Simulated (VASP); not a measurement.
# Cr3Cu (Pm-3m) in VASP: further runs, part 2 of 2

VASP 6.6.1. The steps go on from the part before.

### Step 4. Single point, PBE+D3(BJ), collinear spin, ferromagnetic start

This run uses another cell than the first one, of 11.20 Å³/atom.

File INCAR:

```
SYSTEM = Cr3Cu
PREC     = Accurate       ! precision mode
ENCUT    = 600            ! plane-wave cutoff, eV
EDIFF    = 1E-6           ! SCF threshold, eV
ISMEAR   = -1             ! smearing method
SIGMA    = 0.1            ! smearing width, eV
LREAL    = .FALSE.        ! projectors in reciprocal space
LASPH    = .TRUE.         ! aspherical terms in the spheres
NELM     = 200            ! most SCF steps
ALGO     = Normal         ! electronic algorithm
ISIF     = 2              ! what is computed and relaxed
LWAVE    = .FALSE.        ! write WAVECAR
LCHARG   = .TRUE.         ! write CHGCAR
ISPIN    = 2              ! spin polarisation
MAGMOM   = 3 3 3 0        ! initial moments
LORBIT   = 11             ! projections on sites
LMAXMIX  = 4              ! l up to which the mixer works
GGA      = PE             ! functional
IVDW     = 12             ! dispersion correction
LELF     = .TRUE.         ! ELF
LVHAR    = .TRUE.       
NBANDS   = 36             ! bands
GGA_COMPAT= .FALSE.
```

File KPOINTS:

```
regular mesh
0
G
  5 5 5
  0 0 0
```

File POSCAR:

```
Cr3Cu
1.0
    3.5516616234      0.0000000000      0.0000000000
    0.0000000000      3.5516616234      0.0000000000
    0.0000000000      0.0000000000      3.5516616234
Cr Cu
3 1
Direct
    0.0000000000      0.5000000000      0.5000000000
    0.5000000000      0.0000000000      0.5000000000
    0.5000000000      0.5000000000      0.0000000000
    0.0000000000      0.0000000000      0.0000000000
```

Potentials or basis: VASP PAW PBE potentials, release 64 (Cr_pv, Cu).

The run is started by

```bash
> cat potpaw_PBE.64/Cr_pv/POTCAR potpaw_PBE.64/Cu/POTCAR > POTCAR
> mpirun -np 1 vasp_std > vasp.out
```

OUTCAR:

```text
SYSTEM = Cr3Cu
   PREC = Accurate
   ENCUT = 600
   EDIFF = 1E-6
   ISMEAR = -1
   LREAL = .FALSE.
   LASPH = .TRUE.
   NELM = 200
   ISIF = 2
   ISPIN = 2
   LORBIT = 11
   GGA = PE
   IVDW = 12
 IVDW          = 12

 ion  position               nearest neighbor table
   1  0.000  0.500  0.500-   2 2.51   3 2.51   4 2.51   3 2.51   4 2.51   2 2.51   4 2.51   4 2.51
                             2 2.51   3 2.51   3 2.51   2 2.51
   2  0.500  0.000  0.500-   1 2.51   3 2.51   4 2.51   3 2.51   4 2.51   1 2.51   3 2.51   3 2.51
                             1 2.51   4 2.51   4 2.51   1 2.51
   3  0.500  0.500  0.000-   1 2.51   2 2.51   4 2.51   1 2.51   2 2.51   2 2.51   4 2.51   2 2.51
                             1 2.51   4 2.51   1 2.51   4 2.51
   4  0.000  0.000  0.000-   1 2.51   2 2.51   3 2.51   1 2.51   2 2.51   1 2.51   3 2.51   1 2.51
                             2 2.51   3 2.51   2 2.51   3 2.51

  LATTYP: Found a simple cubic cell.
 ALAT       =     3.5516616234

  Lattice vectors:

 A1 = (   3.5516616234,   0.0000000000,   0.0000000000)
 A2 = (   0.0000000000,   3.5516616234,   0.0000000000)
 A3 = (   0.0000000000,   0.0000000000,   3.5516616234)

Analysis of symmetry for initial positions (statically):
=====================================================================
 Subroutine PRICEL returns:
 Original cell was already a primitive cell.

 Routine SETGRP: Setting up the symmetry group for a
 simple cubic supercell.

 Subroutine GETGRP returns: Found 48 space group operations
 (whereof 48 operations were pure point group operations)
 out of a pool of 48 trial point group operations.

The static configuration has the point symmetry O_h .

Analysis of symmetry for dynamics (positions and initial velocities):
=====================================================================
 Subroutine PRICEL returns:
 Original cell was already a primitive cell.

 Routine SETGRP: Setting up the symmetry group for a
 simple cubic supercell.

 Subroutine GETGRP returns: Found 48 space group operations
 (whereof 48 operations were pure point group operations)
 out of a pool of 48 trial point group operations.

The dynamic configuration has the point symmetry O_h .

Analysis of structural, dynamic, and magnetic symmetry:
=====================================================================
 Subroutine PRICEL returns:
 Original cell was already a primitive cell.

 Routine SETGRP: Setting up the symmetry group for a
 simple cubic supercell.

 Subroutine GETGRP returns: Found 48 space group operations
 (whereof 48 operations were pure point group operations)
 out of a pool of 48 trial point group operations.

The overall configuration has the point symmetry O_h .

 Subroutine INISYM returns: Found 48 space group operations
 (whereof 48 operations are pure point group operations),
 and found     1 'primitive' translations

----------------------------------------------------------------------------------------

                                     Primitive cell

  volume of cell :      44.8017

  direct lattice vectors                    reciprocal lattice vectors
     3.551661623  0.000000000  0.000000000     0.281558354  0.000000000  0.000000000
     0.000000000  3.551661623  0.000000000     0.000000000  0.281558354  0.000000000
     0.000000000  0.000000000  3.551661623     0.000000000  0.000000000  0.281558354

  length of vectors
[... 73 lines left out ...]
   EDIFFG = 0.1E-04   stopping-criterion for IOM
   NSW    =      0    number of steps for IOM
   IBRION =     -1    ionic relax: 0-MD 1-quasi-New 2-CG
   NFREE  =      0    steps in history (QN), initial steepest desc. (CG)
   ISIF   =      2    stress and relaxation
   ISYM   =      2    0-nonsym 1-usesym 2-fastsym
   POTIM  = 0.5000    time-step for ionic-motion
   TEBEG  =    0.0;   TEEND  =   0.0 temperature during run
   PSTRESS=    0.0 pullay stress
   NELECT =      47.0000    total number of electrons
   NUPDOWN=      -1.0000    fix difference up-down
   EMIN   =  10.00;   EMAX   =-10.00  energy-range for DOS
   EFERMI =   0.00;   METHOD = LEGACY
   ISMEAR =    -1;   SIGMA  =   0.10  broadening in eV -4-tet -1-fermi 0-gaus
   EFERMI_NEDOS =   21; number of points for ismear=-14 and -15
   IALGO  =     38    algorithm
   IMIX   =      4    mixing-type and parameters
     AMIX     =   0.40;   BMIX     =  1.00
     AMIX_MAG =   1.60;   BMIX_MAG =  1.00
  volume/ion in A,a.u.               =      11.20        75.58
  Fermi-wavevector in a.u.,A,eV,Ry     =   1.663448  3.143461 37.648122  2.767059
  Thomas-Fermi vector in A             =   2.750163
   LORBIT       =     11    0 simple, 1 ext, 2 COOP (PROOUT), +10 PAW based schemes
   GGA     = PE    functional components
   LHFCALC =     F    Hartree Fock is set to
   AEXX    =    0.0000 exact exchange contribution
   IVDW    =    12    specifies the selected vdW correction
   LEPSILON=     F    determine dielectric tensor
   LRPA    =     F    only Hartree local field effects (RPA)
 spin polarized calculation
  energy-cutoff  :      600.00
  volume of cell :       44.80
 maximum number of plane-waves:      1504
   NGX = 15   NGY = 15   NGZ = 15

 number of electron      46.9999965 magnetization       0.0001702

 number of electron      46.9999965 magnetization      -0.0000002

 Free energy of the ion-electron system (eV)
  ---------------------------------------------------
  ext. energy  EPLUGINS =         0.00000000
  ---------------------------------------------------
  free energy    TOTEN  =       -31.12342852 eV

  energy without entropy =      -31.02103183  energy(sigma->0) =      -31.07223018

 E-fermi :  10.5989     XC(G=0): -13.6592

 val. band max:       10.4472097764   @ k =   0.2000   0.2000   0.2000
 cond. band min:      10.6385929648   @ k =   0.4000   0.4000   0.2000
 fundamental gap:      0.1913831883
 Fermi energy:        10.5989024094

 spin component 1

 k-point     1 :       0.0000    0.0000    0.0000
  band No.  band energies     occupation
      1     -32.6571      1.00000
      2     -32.6571      1.00000
      3     -32.6571      1.00000
      4     -32.2500      1.00000
      5     -32.2500      1.00000
      6     -32.2500      1.00000
[... 369 lines left out ...]
     34      17.9847      0.00000
     35      17.9851      0.00000
 Fermi energy:        10.5989024094

 spin component 2

 k-point     1 :       0.0000    0.0000    0.0000
  band No.  band energies     occupation
      1     -32.6571      1.00000
      2     -32.6571      1.00000
      3     -32.6571      1.00000
      4     -32.2499      1.00000
      5     -32.2499      1.00000
      6     -32.2499      1.00000
[... 369 lines left out ...]
     34      17.9851      0.00000
     35      17.9851      0.00000
 [bands above 35 left out]

------------------------ aborting loop because EDIFF is reached ----------------------------------------

 Edisp (eV)   -2.13875

 E8    (eV) :    -0.9426

  FORCE on cell =-STRESS in cart. coord.  units (eV):
  Direction    XX          YY          ZZ          XY          YZ          ZX
  --------------------------------------------------------------------------------------
  -------------------------------------------------------------------------------------
  Total       0.48828     0.48828     0.48828     0.00000     0.00000     0.00000
  in kB      17.46165    17.46165    17.46165     0.00000     0.00000     0.00000
  external pressure =       17.46 kB  Pullay stress =        0.00 kB

 VOLUME and BASIS-vectors are now :
 -----------------------------------------------------------------------------
  energy-cutoff  :      600.00
  volume of cell :       44.80
      direct lattice vectors                 reciprocal lattice vectors
     3.551661623  0.000000000  0.000000000     0.281558354  0.000000000  0.000000000
     0.000000000  3.551661623  0.000000000     0.000000000  0.281558354  0.000000000
     0.000000000  0.000000000  3.551661623     0.000000000  0.000000000  0.281558354

 POSITION                                       TOTAL-FORCE (eV/Angst)
 -----------------------------------------------------------------------------------
      0.00000      1.77583      1.77583         0.000000      0.000000      0.000000
      1.77583      0.00000      1.77583         0.000000      0.000000      0.000000
      1.77583      1.77583      0.00000         0.000000      0.000000      0.000000
      0.00000      0.00000      0.00000         0.000000      0.000000      0.000000
 -----------------------------------------------------------------------------------
    total drift:                                0.000000      0.000000      0.000000

  FREE ENERGIE OF THE ION-ELECTRON SYSTEM (eV)
  ---------------------------------------------------
  free  energy   TOTEN  =       -33.2621735392 eV

  energy  without entropy=      -33.1597768530  energy(sigma->0) =      -33.21097520

 total charge

# of ion       s       p       d       tot
------------------------------------------
    1        0.427   6.371   4.242  11.040
    2        0.427   6.371   4.242  11.040
    3        0.427   6.371   4.242  11.040
    4        0.572   0.640   9.070  10.281
--------------------------------------------------
tot          1.852  19.753  21.795  43.400

 magnetization (x)

# of ion       s       p       d       tot
------------------------------------------
    1        0.000  -0.000   0.000   0.000
    2        0.000  -0.000   0.000   0.000
    3        0.000  -0.000   0.000   0.000
    4       -0.000  -0.000  -0.000  -0.000
--------------------------------------------------
tot         -0.000  -0.000   0.000   0.000
```

It took 49 s on 1 thread of Intel Xeon 8481C, shared host; peak memory 0.2 GiB.

Results:

| Item | Value |
| --- | --- |
| Free energy | -33.2622 eV |
| Pressure | 1.7 GPa |
| Net moment | 0.00 μB per cell |
| Valence electrons inside the program's atomic spheres | Cr 11.04; Cu 10.28 |
| Dispersion energy per atom | -0.535 eV |

Levels at points of the mesh, in eV from the Fermi level:
Spin up:
```tsv
k point	band 20	band 21	band 22	band 23	band 24	band 25	band 26	band 27
(0.00, 0.00, 0.00)	-1.03	-1.03	1.11	1.11	1.11	1.85	1.85	2.48
```
Spin down:
```csv
k point,band 20,band 21,band 22,band 23,band 24,band 25,band 26,band 27
"(0.00, 0.00, 0.00)",-1.03,-1.03,1.11,1.11,1.11,1.85,1.85,2.48
```

Caveat: the moments typed at the start vanished in this run.
